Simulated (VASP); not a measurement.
# BaF2 (Fm-3m) in VASP: further runs, part 2 of 2

VASP 6.6.1. The steps go on from the part before.

### 3 Single point, PBE (Ca replaced by Ba, lengths x 1.081, strained)

Input file INCAR:

```
PREC     = Accurate       # precision mode
ENCUT    = 1350           # plane-wave cutoff, eV
EDIFF    = 1E-6           # SCF threshold, eV
ISMEAR   = 0              # smearing method
SIGMA    = 0.02           # smearing width, eV
LREAL    = F              # projectors in reciprocal space
LASPH    = T              # aspherical terms in the spheres
NELM     = 120            # most SCF steps
ALGO     = Normal         # electronic algorithm
ISIF     = 2              # what is computed and relaxed
LWAVE    = F              # write WAVECAR
LCHARG   = T              # write CHGCAR
GGA      = PE             # functional
LELF     = T              # ELF
LVHAR    = T            
NBANDS   = 19             # bands
GGA_COMPAT= F
```

Input file KPOINTS:

```
Automatic mesh
0
Gamma
  8 8 8
```

Input file POSCAR:

```
BaF2
1.0
    0.0000000000      2.9928089097      2.9928089097
    2.9928089097      0.0000000000      2.9928089097
    2.9928089097      2.9928089097      0.0000000000
Ba F
1 2
Direct
    0.0000000000      0.0000000000      0.0000000000
    0.2500000000      0.2500000000      0.2500000000
    0.7500000000      0.7500000000      0.7500000000
```

Potentials or basis: VASP PAW PBE potentials, release 64 (Ba_sv, F_h).

Started as:

```console
> cat potpaw_PBE.64/Ba_sv/POTCAR potpaw_PBE.64/F_h/POTCAR > POTCAR
> mpirun -np 1 vasp_std > vasp.out
```

OUTCAR:

```text
PREC = Accurate
   ENCUT = 1350
   EDIFF = 1E-6
   ISMEAR = 0
   LREAL = F
   LASPH = T
   NELM = 120
   ISIF = 2
   GGA = PE

 ion  position               nearest neighbor table
   1  0.000  0.000  0.000-   3 2.59   3 2.59   3 2.59   2 2.59   3 2.59   2 2.59   2 2.59   2 2.59

   2  0.250  0.250  0.250-   1 2.59   1 2.59   1 2.59   1 2.59
   3  0.750  0.750  0.750-   1 2.59   1 2.59   1 2.59   1 2.59

  LATTYP: Found a face centered cubic cell.
 ALAT       =     5.9856178194

  Lattice vectors:

 A1 = (   0.0000000000,   2.9928089097,   2.9928089097)
 A2 = (   2.9928089097,   0.0000000000,   2.9928089097)
 A3 = (   2.9928089097,   2.9928089097,   0.0000000000)

Analysis of symmetry for initial positions (statically):
=====================================================================
 Subroutine PRICEL returns:
 Original cell was already a primitive cell.

 Routine SETGRP: Setting up the symmetry group for a
 face centered cubic supercell.

 Subroutine GETGRP returns: Found 48 space group operations
 (whereof 48 operations were pure point group operations)
 out of a pool of 48 trial point group operations.

The static configuration has the point symmetry O_h .

Analysis of symmetry for dynamics (positions and initial velocities):
=====================================================================
 Subroutine PRICEL returns:
 Original cell was already a primitive cell.

 Routine SETGRP: Setting up the symmetry group for a
 face centered cubic supercell.

 Subroutine GETGRP returns: Found 48 space group operations
 (whereof 48 operations were pure point group operations)
 out of a pool of 48 trial point group operations.

The dynamic configuration has the point symmetry O_h .

 Subroutine INISYM returns: Found 48 space group operations
 (whereof 48 operations are pure point group operations),
 and found     1 'primitive' translations

----------------------------------------------------------------------------------------

                                     Primitive cell

  volume of cell :      53.6126

  direct lattice vectors                    reciprocal lattice vectors
     0.000000000  2.992808910  2.992808910    -0.167067132  0.167067132  0.167067132
     2.992808910  0.000000000  2.992808910     0.167067132 -0.167067132  0.167067132
     2.992808910  2.992808910  0.000000000     0.167067132  0.167067132 -0.167067132

  length of vectors
     4.232470950  4.232470950  4.232470950     0.289368760  0.289368760  0.289368760

  position of ions in fractional coordinates (direct lattice)
     0.000000000  0.000000000  0.000000000
     0.250000000  0.250000000  0.250000000
     0.750000000  0.750000000  0.750000000

  ion indices of the primitive-cell ions
   primitive index   ion index
                 1           1
                 2           2
                 3           3

----------------------------------------------------------------------------------------

 KPOINTS: Automatic mesh

Automatic generation of k-mesh.
 Grid dimensions read from file:
 generate k-points for:    8    8    8

 Generating k-lattice:

  Cartesian coordinates                     Fractional coordinates (reciprocal lattice)
    -0.020883391  0.020883391  0.020883391     0.125000000  0.000000000  0.000000000
     0.020883391 -0.020883391  0.020883391     0.000000000  0.125000000  0.000000000
     0.020883391  0.020883391 -0.020883391     0.000000000  0.000000000  0.125000000

  Length of vectors
     0.036171095  0.036171095  0.036171095

  Shift w.r.t. Gamma in fractional coordinates (k-lattice)
     0.000000000  0.000000000  0.000000000

 Subroutine IBZKPT returns following result:
 ===========================================

 Found     29 irreducible k-points:

 Following reciprocal coordinates:
            Coordinates               Weight
  0.000000  0.000000  0.000000      1.000000
  0.125000  0.000000  0.000000      8.000000
  0.250000  0.000000  0.000000      8.000000
  0.375000  0.000000  0.000000      8.000000
  0.500000  0.000000  0.000000      4.000000
  0.125000  0.125000  0.000000      6.000000
[... 16 lines left out ...]
  0.500000  0.250000  0.125000     48.000000
 -0.375000  0.250000  0.125000     24.000000
 [... further k-points ...]
   k-points           NKPTS =     29   k-points in BZ     NKDIM =     29   number of bands    NBANDS=     19
   number of dos      NEDOS =    301   number of ions     NIONS =      3
   total plane-waves  NPLWV = 157464
   dimension x,y,z NGX =    54 NGY =   54 NGZ =   54
   dimension x,y,z NGXF=   108 NGYF=  108 NGZF=  108
   ions per type =               1   2
   NGX,Y,Z   is equivalent  to a cutoff of  21.21, 21.21, 21.21 a.u.
   NGXF,Y,Z  is equivalent  to a cutoff of  42.42, 42.42, 42.42 a.u.
 SYSTEM =  unknown system
   PREC   = accura    normal or accurate (medium, high low for compatibility)
   ISTART =      0    job   : 0-new  1-cont  2-samecut
   ICHARG =      2    charge: 1-file 2-atom 10-const
   ISPIN  =      1    spin polarized calculation?
   LNONCOLLINEAR =      F non collinear calculations
   LSORBIT =      F    spin-orbit coupling
   LASPH  =      T    aspherical Exc in radial PAW
   ENCUT  = 1350.0 eV  99.22 Ry    9.96 a.u.  12.68 12.68 12.68*2*pi/ulx,y,z
   NELM   =    120;   NELMIN=  2; NELMDL= -5     # of ELM steps
   EDIFF  = 0.1E-05   stopping-criterion for ELM
   LREAL  =      F    real-space projection
   EDIFFG = 0.1E-04   stopping-criterion for IOM
   NSW    =      0    number of steps for IOM
   IBRION =     -1    ionic relax: 0-MD 1-quasi-New 2-CG
   NFREE  =      0    steps in history (QN), initial steepest desc. (CG)
   ISIF   =      2    stress and relaxation
   ISYM   =      2    0-nonsym 1-usesym 2-fastsym
   POTIM  = 0.5000    time-step for ionic-motion
   TEBEG  =    0.0;   TEEND  =   0.0 temperature during run
   PSTRESS=    0.0 pullay stress
   NELECT =      24.0000    total number of electrons
   NUPDOWN=      -1.0000    fix difference up-down
   EMIN   =  10.00;   EMAX   =-10.00  energy-range for DOS
   EFERMI =   0.00;   METHOD = LEGACY
   ISMEAR =     0;   SIGMA  =   0.02  broadening in eV -4-tet -1-fermi 0-gaus
   EFERMI_NEDOS =   21; number of points for ismear=-14 and -15
   IALGO  =     38    algorithm
   IMIX   =      4    mixing-type and parameters
     AMIX     =   0.40;   BMIX     =  1.00
     AMIX_MAG =   1.60;   BMIX_MAG =  1.00
  volume/ion in A,a.u.               =      17.87       120.60
  Fermi-wavevector in a.u.,A,eV,Ry     =   1.252342  2.366583 21.338838  1.568360
  Thomas-Fermi vector in A             =   2.386247
   LORBIT       =      0    0 simple, 1 ext, 2 COOP (PROOUT), +10 PAW based schemes
   GGA     = PE    functional components
   LHFCALC =     F    Hartree Fock is set to
   AEXX    =    0.0000 exact exchange contribution
   IVDW    =     0    specifies the selected vdW correction
   LEPSILON=     F    determine dielectric tensor
   LRPA    =     F    only Hartree local field effects (RPA)
 non-spin polarized calculation
 Gauss-broadening in eV      SIGMA  =   0.02
  energy-cutoff  :     1350.00
  volume of cell :       53.61
 maximum number of plane-waves:      6065
 NGX is ok and might be reduce to    54
   NGX = 25   NGY = 25   NGZ = 25

 number of electron      24.0000001 magnetization

 Free energy of the ion-electron system (eV)
  ---------------------------------------------------
  ext. energy  EPLUGINS =         0.00000000
  ---------------------------------------------------
  free energy    TOTEN  =       -16.88043149 eV

  energy without entropy =      -16.88043149  energy(sigma->0) =      -16.88043149

 E-fermi :  -1.1414     XC(G=0):  -9.1944

 val. band max:       -1.2576692814   @ k =  -0.2500   0.2500   0.0000
 cond. band min:       5.9602830356   @ k =   0.0000   0.0000   0.0000
 fundamental gap:      7.2179523170
 Fermi energy:        -1.1413943855

 k-point     1 :       0.0000    0.0000    0.0000
  band No.  band energies     occupation
      1     -24.1961      2.00000
      2     -20.3980      2.00000
      3     -20.1378      2.00000
      4      -8.8178      2.00000
      5      -8.8178      2.00000
      6      -8.8178      2.00000
[... 11 lines left out ...]
     18      10.9794      0.00000
     19      14.8846      0.00000
[... 489 lines left out ...]
      3     -20.5702      2.00000
      4      -9.2568      2.00000
      5      -9.0217      2.00000
      6      -9.0162      2.00000
[... 11 lines left out ...]
     18      12.0826      0.00000
     19      13.8156      0.00000

 [... further k-points ...]

------------------------ aborting loop because EDIFF is reached ----------------------------------------

  FORCE on cell =-STRESS in cart. coord.  units (eV):
  Direction    XX          YY          ZZ          XY          YZ          ZX
  --------------------------------------------------------------------------------------
  -------------------------------------------------------------------------------------
  Total        3.6686602      3.6686602      3.6686602      0.0000000      0.0000000     -0.0000000
  in kB      109.6354766    109.6354766    109.6354766      0.0000000      0.0000000     -0.0000000
  external PRESSURE =     109.6354766 kB  Pullay stress =       0.0000000 kB

 VOLUME and BASIS-vectors are now :
 -----------------------------------------------------------------------------
  energy-cutoff  :     1350.00
  volume of cell :       53.61
      direct lattice vectors                 reciprocal lattice vectors
     0.000000000  2.992808910  2.992808910    -0.167067132  0.167067132  0.167067132
     2.992808910  0.000000000  2.992808910     0.167067132 -0.167067132  0.167067132
     2.992808910  2.992808910  0.000000000     0.167067132  0.167067132 -0.167067132

 POSITION                                       TOTAL-FORCE (eV/Angst)
 -----------------------------------------------------------------------------------
      0.00000      0.00000      0.00000        -0.000000      0.000000      0.000000
      1.49640      1.49640      1.49640         0.000000      0.000000      0.000000
      4.48921      4.48921      4.48921        -0.000000     -0.000000     -0.000000
 -----------------------------------------------------------------------------------
    total drift:                                0.000000      0.000000      0.000000

  FREE ENERGIE OF THE ION-ELECTRON SYSTEM (eV)
  ---------------------------------------------------
  free  energy   TOTEN  =       -16.8804314923 eV

  energy  without entropy=      -16.8804314923  energy(sigma->0) =      -16.88043149
```

Run time: 2.7 min. Hardware: 1 thread of AMD EPYC 7R43 (Zen 3), shared host; peak memory 0.42 GiB.

Results:

- Free energy: -16.8804 eV
- Pressure: 11.0 GPa
- Band gap on the k mesh: 7.22 eV (least direct gap 7.37 eV)

Caveat: the cell differs from its parent crystal (Ca replaced by Ba, lengths x 1.081, strained); the cell stands under pressure; spin-orbit coupling is left out, which moves the levels of the heavy elements. A k mesh can miss the band edges.
